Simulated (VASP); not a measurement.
# TaC (Fm-3m) in VASP: notebook

TaC is run at these levels: PBE; tasks: single point.

All numbers are computed with VASP 6.6.1; they aren't measurements. Logs are shortened: lines on timing, memory, paths and dates and some standing lists are left out, and cuts for length are marked.

## (1) The cell of the first run

Symmetry: Fm-3m, No. 225, cubic system. Conventional cell: a = 4.446 Å, b = 4.446 Å, c = 4.446 Å, α = 90.00°, β = 90.00°, γ = 90.00°. Ta (site symmetry m-3m) has 6 C at 2.22 Å within 2.9 Å. C (site symmetry m-3m) has 6 Ta at 2.22 Å within 2.9 Å.

## (2) Single point, PBE

The input, INCAR:

```
ALGO = Normal ; EDIFF = 1E-6
ENCUT = 600 ; GGA = PE
GGA_COMPAT = False ; ISIF = 2
ISMEAR = -1 ; LASPH = True
LCHARG = True ; LELF = True
LREAL = False ; LVHAR = True
LWAVE = False ; NBANDS = 14
NELM = 120 ; PREC = Accurate
SIGMA = 0.03
```

The input, KPOINTS:

```
k-points
0
Gamma
  6 6 6
```

The input, POSCAR:

```
TaC
1.0
    0.0000000000      2.2230000000      2.2230000000
    2.2230000000      0.0000000000      2.2230000000
    2.2230000000      2.2230000000      0.0000000000
Ta C
1 1
Direct
    0.0000000000      0.0000000000      0.0000000000
    0.5000000000      0.5000000000      0.5000000000
```

Potentials or basis: VASP PAW PBE potentials, release 64 (Ta_pv, C).

On the command line:

```sh
$ cat potpaw_PBE.64/Ta_pv/POTCAR potpaw_PBE.64/C/POTCAR > POTCAR
$ mpirun -np 1 vasp_std > vasp.out
```

OUTCAR:

```text
EDIFF = 1E-6
   ENCUT = 600
   GGA = PE
   ISIF = 2
   ISMEAR = -1
   LASPH = True
   LREAL = False
   NELM = 120
   PREC = Accurate

 ion  position               nearest neighbor table
   1  0.000  0.000  0.000-   2 2.22   2 2.22   2 2.22   2 2.22   2 2.22   2 2.22
   2  0.500  0.500  0.500-   1 2.22   1 2.22   1 2.22   1 2.22   1 2.22   1 2.22

  LATTYP: Found a face centered cubic cell.
 ALAT       =     4.4460000000

  Lattice vectors:

 A1 = (   0.0000000000,   2.2230000000,   2.2230000000)
 A2 = (   2.2230000000,   0.0000000000,   2.2230000000)
 A3 = (   2.2230000000,   2.2230000000,   0.0000000000)

Analysis of symmetry for initial positions (statically):
=====================================================================
 Subroutine PRICEL returns:
 Original cell was already a primitive cell.

 Routine SETGRP: Setting up the symmetry group for a
 face centered cubic supercell.

 Subroutine GETGRP returns: Found 48 space group operations
 (whereof 48 operations were pure point group operations)
 out of a pool of 48 trial point group operations.

The static configuration has the point symmetry O_h .

Analysis of symmetry for dynamics (positions and initial velocities):
=====================================================================
 Subroutine PRICEL returns:
 Original cell was already a primitive cell.

 Routine SETGRP: Setting up the symmetry group for a
 face centered cubic supercell.

 Subroutine GETGRP returns: Found 48 space group operations
 (whereof 48 operations were pure point group operations)
 out of a pool of 48 trial point group operations.

The dynamic configuration has the point symmetry O_h .

 Subroutine INISYM returns: Found 48 space group operations
 (whereof 48 operations are pure point group operations),
 and found     1 'primitive' translations

----------------------------------------------------------------------------------------

                                     Primitive cell

  volume of cell :      21.9709

  direct lattice vectors                    reciprocal lattice vectors
     0.000000000  2.223000000  2.223000000    -0.224921278  0.224921278  0.224921278
     2.223000000  0.000000000  2.223000000     0.224921278 -0.224921278  0.224921278
     2.223000000  2.223000000  0.000000000     0.224921278  0.224921278 -0.224921278

  length of vectors
     3.143796749  3.143796749  3.143796749     0.389575080  0.389575080  0.389575080

  position of ions in fractional coordinates (direct lattice)
     0.000000000  0.000000000  0.000000000
     0.500000000  0.500000000  0.500000000

  ion indices of the primitive-cell ions
   primitive index   ion index
                 1           1
                 2           2

----------------------------------------------------------------------------------------

 KPOINTS: k-points

Automatic generation of k-mesh.
 Grid dimensions read from file:
 generate k-points for:    6    6    6

 Generating k-lattice:

  Cartesian coordinates                     Fractional coordinates (reciprocal lattice)
    -0.037486880  0.037486880  0.037486880     0.166666667  0.000000000  0.000000000
     0.037486880 -0.037486880  0.037486880     0.000000000  0.166666667  0.000000000
     0.037486880  0.037486880 -0.037486880     0.000000000  0.000000000  0.166666667

  Length of vectors
     0.064929180  0.064929180  0.064929180

  Shift w.r.t. Gamma in fractional coordinates (k-lattice)
     0.000000000  0.000000000  0.000000000

 Subroutine IBZKPT returns following result:
 ===========================================

 Found     16 irreducible k-points:

 Following reciprocal coordinates:
            Coordinates               Weight
  0.000000  0.000000  0.000000      1.000000
  0.166667  0.000000  0.000000      8.000000
  0.333333  0.000000  0.000000      8.000000
  0.500000  0.000000  0.000000      4.000000
  0.166667  0.166667  0.000000      6.000000
  0.333333  0.166667  0.000000     24.000000
[... 8 lines left out ...]
 -0.333333  0.333333  0.166667     24.000000
 -0.333333  0.500000  0.166667     12.000000
   k-points           NKPTS =     16   k-points in BZ     NKDIM =     16   number of bands    NBANDS=     14
   number of dos      NEDOS =    301   number of ions     NIONS =      2
   total plane-waves  NPLWV =  21952
   dimension x,y,z NGX =    28 NGY =   28 NGZ =   28
   dimension x,y,z NGXF=    56 NGYF=   56 NGZF=   56
   ions per type =               1   1
   NGX,Y,Z   is equivalent  to a cutoff of  14.81, 14.81, 14.81 a.u.
   NGXF,Y,Z  is equivalent  to a cutoff of  29.61, 29.61, 29.61 a.u.
 SYSTEM =  unknown system
   PREC   = accura    normal or accurate (medium, high low for compatibility)
   ISTART =      0    job   : 0-new  1-cont  2-samecut
   ICHARG =      2    charge: 1-file 2-atom 10-const
   ISPIN  =      1    spin polarized calculation?
   LNONCOLLINEAR =      F non collinear calculations
   LSORBIT =      F    spin-orbit coupling
   LASPH  =      T    aspherical Exc in radial PAW
   ENCUT  =  600.0 eV  44.10 Ry    6.64 a.u.   6.28  6.28  6.28*2*pi/ulx,y,z
   NELM   =    120;   NELMIN=  2; NELMDL= -5     # of ELM steps
   EDIFF  = 0.1E-05   stopping-criterion for ELM
   LREAL  =      F    real-space projection
   EDIFFG = 0.1E-04   stopping-criterion for IOM
   NSW    =      0    number of steps for IOM
   IBRION =     -1    ionic relax: 0-MD 1-quasi-New 2-CG
   NFREE  =      0    steps in history (QN), initial steepest desc. (CG)
   ISIF   =      2    stress and relaxation
   ISYM   =      2    0-nonsym 1-usesym 2-fastsym
   POTIM  = 0.5000    time-step for ionic-motion
   TEBEG  =    0.0;   TEEND  =   0.0 temperature during run
   PSTRESS=    0.0 pullay stress
   NELECT =      15.0000    total number of electrons
   NUPDOWN=      -1.0000    fix difference up-down
   EMIN   =  10.00;   EMAX   =-10.00  energy-range for DOS
   EFERMI =   0.00;   METHOD = LEGACY
   ISMEAR =    -1;   SIGMA  =   0.03  broadening in eV -4-tet -1-fermi 0-gaus
   EFERMI_NEDOS =   21; number of points for ismear=-14 and -15
   IALGO  =     38    algorithm
   IMIX   =      4    mixing-type and parameters
     AMIX     =   0.40;   BMIX     =  1.00
     AMIX_MAG =   1.60;   BMIX_MAG =  1.00
  volume/ion in A,a.u.               =      10.99        74.13
  Fermi-wavevector in a.u.,A,eV,Ry     =   1.441526  2.724089 28.272865  2.077997
  Thomas-Fermi vector in A             =   2.560148
   LORBIT       =      0    0 simple, 1 ext, 2 COOP (PROOUT), +10 PAW based schemes
   GGA     = PE    functional components
   LHFCALC =     F    Hartree Fock is set to
   AEXX    =    0.0000 exact exchange contribution
   IVDW    =     0    specifies the selected vdW correction
   LEPSILON=     F    determine dielectric tensor
   LRPA    =     F    only Hartree local field effects (RPA)
 non-spin polarized calculation
  energy-cutoff  :      600.00
  volume of cell :       21.97
 maximum number of plane-waves:       754
 NGX is ok and might be reduce to    28
   NGX = 13   NGY = 13   NGZ = 13

 number of electron      14.9999999 magnetization

 Free energy of the ion-electron system (eV)
  ---------------------------------------------------
  ext. energy  EPLUGINS =         0.00000000
  ---------------------------------------------------
  free energy    TOTEN  =       -22.18707718 eV

  energy without entropy =      -22.18167544  energy(sigma->0) =      -22.18437631

 E-fermi :   8.3903     XC(G=0): -13.2337

 val. band max:        8.3784001192   @ k =   0.5000   0.3333   0.1667
 cond. band min:       8.5118281825   @ k =  -0.3333   0.5000   0.1667
 fundamental gap:      0.1334280633
 Fermi energy:         8.3902677762

 k-point     1 :       0.0000    0.0000    0.0000
  band No.  band energies     occupation
      1     -26.5442      2.00000
      2     -26.5442      2.00000
      3     -26.5442      2.00000
      4      -6.4247      2.00000
      5       7.1332      2.00000
      6       7.1332      2.00000
      7       7.1332      2.00000
      8       7.9364      2.00000
      9       7.9364      2.00000
     10       7.9364      2.00000
     11       9.1427      0.00000
     12       9.1427      0.00000
     13      15.0869      0.00000
     14      18.5215      0.00000

 k-point     2 :       0.1667    0.0000    0.0000
  band No.  band energies     occupation
      1     -26.7367      2.00000
      2     -26.5636      2.00000
      3     -26.5636      2.00000
      4      -5.6621      2.00000
      5       4.7097      2.00000
      6       5.3636      2.00000
      7       5.3636      2.00000
      8       8.0930      1.99990
      9       8.0930      1.99990
     10       8.9923      0.00000
     11      12.2915      0.00000
     12      12.2915      0.00000
     13      16.3367      0.00000
     14      20.2909      0.00000

 k-point     3 :       0.3333    0.0000    0.0000
  band No.  band energies     occupation
      1     -27.1024      2.00000
      2     -26.6021      2.00000
      3     -26.6021      2.00000
      4      -3.7559      2.00000
      5       1.7358      2.00000
      6       3.5543      2.00000
      7       3.5543      2.00000
      8       9.9153      0.00000
      9       9.9153      0.00000
     10      10.2314      0.00000
     11      16.1917      0.00000
     12      16.1917      0.00000
     13      16.6376      0.00000
     14      21.5050      0.00000

 k-point     4 :       0.5000    0.0000    0.0000
  band No.  band energies     occupation
      1     -27.2766      2.00000
      2     -26.6211      2.00000
      3     -26.6211      2.00000
      4      -1.9481      2.00000
      5      -0.3287      2.00000
      6       2.9305      2.00000
      7       2.9305      2.00000
      8      11.2355      0.00000
      9      11.2355      0.00000
     10      12.2090      0.00000
     11      13.8771      0.00000
     12      18.4915      0.00000
     13      18.4915      0.00000
     14      20.9260      0.00000

 k-point     5 :       0.1667    0.1667    0.0000
  band No.  band energies     occupation
      1     -26.7222      2.00000
      2     -26.6087      2.00000
      3     -26.6087      2.00000
      4      -5.4783      2.00000
      5       3.7528      2.00000
      6       6.0553      2.00000
      7       6.1043      2.00000
      8       6.1043      2.00000
      9       9.5713      0.00000
     10      10.2956      0.00000
     11      10.2956      0.00000
[... 140 lines left out ...]
 k-point    14 :       0.5000    0.3333    0.1667
  band No.  band energies     occupation
      1     -27.0781      2.00000
      2     -26.8285      2.00000
      3     -26.6902      2.00000
      4      -3.4711      2.00000
      5       1.7976      2.00000
      6       3.6700      2.00000
      7       4.0227      2.00000
      8       8.3784      1.19525
      9      11.7152      0.00000
     10      12.2982      0.00000
     11      12.9348      0.00000
     12      16.6559      0.00000
     13      19.4341      0.00000
     14      20.3924      0.00000

 k-point    15 :      -0.3333    0.3333    0.1667
  band No.  band energies     occupation
      1     -27.1003      2.00000
      2     -26.9077      2.00000
      3     -26.7324      2.00000
      4      -3.1077      2.00000
      5       1.7497      2.00000
      6       3.4162      2.00000
      7       3.8043      2.00000
      8       9.9929      0.00000
      9      10.0253      0.00000
     10      12.3939      0.00000
     11      15.1172      0.00000
     12      15.5078      0.00000
     13      19.6447      0.00000
     14      21.1178      0.00000

 k-point    16 :      -0.3333    0.5000    0.1667
  band No.  band energies     occupation
      1     -27.0981      2.00000
      2     -26.9006      2.00000
      3     -26.8081      2.00000
      4      -3.6854      2.00000
      5       3.4861      2.00000
      6       3.5618      2.00000
      7       3.8486      2.00000
      8       8.5118      0.03418
      9      11.5137      0.00000
     10      12.6385      0.00000
     11      13.0961      0.00000
     12      15.1562      0.00000
     13      19.3594      0.00000
     14      20.9312      0.00000

------------------------ aborting loop because EDIFF is reached ----------------------------------------

  FORCE on cell =-STRESS in cart. coord.  units (eV):
  Direction    XX          YY          ZZ          XY          YZ          ZX
  --------------------------------------------------------------------------------------
  -------------------------------------------------------------------------------------
  Total        0.9790691      0.9790691      0.9790691      0.0000000     -0.0000000      0.0000000
  in kB       71.3962768     71.3962768     71.3962768      0.0000000     -0.0000000      0.0000000
  external PRESSURE =      71.3962768 kB  Pullay stress =       0.0000000 kB

 VOLUME and BASIS-vectors are now :
 -----------------------------------------------------------------------------
  energy-cutoff  :      600.00
  volume of cell :       21.97
      direct lattice vectors                 reciprocal lattice vectors
     0.000000000  2.223000000  2.223000000    -0.224921278  0.224921278  0.224921278
     2.223000000  0.000000000  2.223000000     0.224921278 -0.224921278  0.224921278
     2.223000000  2.223000000  0.000000000     0.224921278  0.224921278 -0.224921278

 POSITION                                       TOTAL-FORCE (eV/Angst)
 -----------------------------------------------------------------------------------
      0.00000      0.00000      0.00000        -0.000000     -0.000000      0.000000
      2.22300      2.22300      2.22300         0.000000      0.000000     -0.000000
 -----------------------------------------------------------------------------------
    total drift:                                0.000000      0.000000      0.000000

  FREE ENERGIE OF THE ION-ELECTRON SYSTEM (eV)
  ---------------------------------------------------
  free  energy   TOTEN  =       -22.1870771807 eV

  energy  without entropy=      -22.1816754396  energy(sigma->0) =      -22.18437631
```

Run time: 22 s. Hardware: 1 thread of AMD EPYC 7R43 (Zen 3), shared host; peak memory 0.12 GiB.

What came out:

```yaml
Free_energy: -22.1871 eV
Pressure: 7.1 GPa
Band_gap_on_the_k_mesh: zero (an odd number of electrons rules out a gap without spin polarisation)
```

Levels at points of the mesh, in eV from the Fermi level:
| k point | band 5 | band 6 | band 7 | band 8 | band 9 | band 10 | band 11 | band 12 |
| --- | --- | --- | --- | --- | --- | --- | --- | --- |
| (0.00, 0.00, 0.00) | -1.26 | -1.26 | -1.26 | -0.45 | -0.45 | -0.45 | 0.75 | 0.75 |
| (0.50, 0.00, 0.00) | -8.72 | -5.46 | -5.46 | 2.85 | 2.85 | 3.82 | 5.49 | 10.10 |
| (0.50, 0.50, 0.00) | -4.57 | -4.50 | -1.73 | -1.73 | 2.73 | 4.24 | 4.24 | 7.04 |

Caveat: the k points lie up to 0.41 Å⁻¹ apart, too coarse for converged energies and pressures of a metal; spin-orbit coupling is left out, which moves the levels of the heavy elements.

## (3) Single point, PBE

The input, INCAR:

```
PREC = Accurate
ENCUT = 600
EDIFF = 1E-6
ISMEAR = -1
SIGMA = 0.05
LREAL = F
LASPH = T
NELM = 120
ALGO = Normal
ISIF = 2
LWAVE = F
LCHARG = F
GGA = PE
NBANDS = 14
GGA_COMPAT = F
```

The input, KPOINTS:

```
regular mesh
0
Gamma
  10 10 10
```

POSCAR is that of step 2.

Potentials or basis: VASP PAW PBE potentials, release 64 (Ta_pv, C).

On the command line:

```sh
$ cat potpaw_PBE.64/Ta_pv/POTCAR potpaw_PBE.64/C/POTCAR > POTCAR
$ mpirun -np 1 vasp_std > vasp.out
```

Run time: 49 s. Hardware: 1 thread of AMD EPYC 7R43 (Zen 3), shared host; peak memory 0.12 GiB.

The run converged. Its results:

```
Free energy            : -22.2042 eV
Pressure               : 7.3 GPa
Band gap on the k mesh : zero (an odd number of electrons rules out a gap without spin polarisation)
```

Levels at points of the mesh, in eV from the Fermi level:
```
           k point  band 4  band 5  band 6  band 7  band 8  band 9  band 10  band 11  band 12  band 13
(0.00, 0.00, 0.00)  -14.82   -1.29   -1.29   -1.29   -0.44   -0.44    -0.44     0.71     0.71     6.70
(0.50, 0.00, 0.00)  -10.33   -8.73   -5.47   -5.47    2.80    2.80     3.79     5.47    10.08    10.08
(0.50, 0.50, 0.00)  -12.71   -4.58   -4.53   -1.72   -1.72    2.69     4.19     4.19     7.01     8.27
```

Caveat: the cell stands under pressure; spin-orbit coupling is left out, which moves the levels of the heavy elements.

The gap in the log of VASP goes by the Fermi energy; the results here count the filled bands.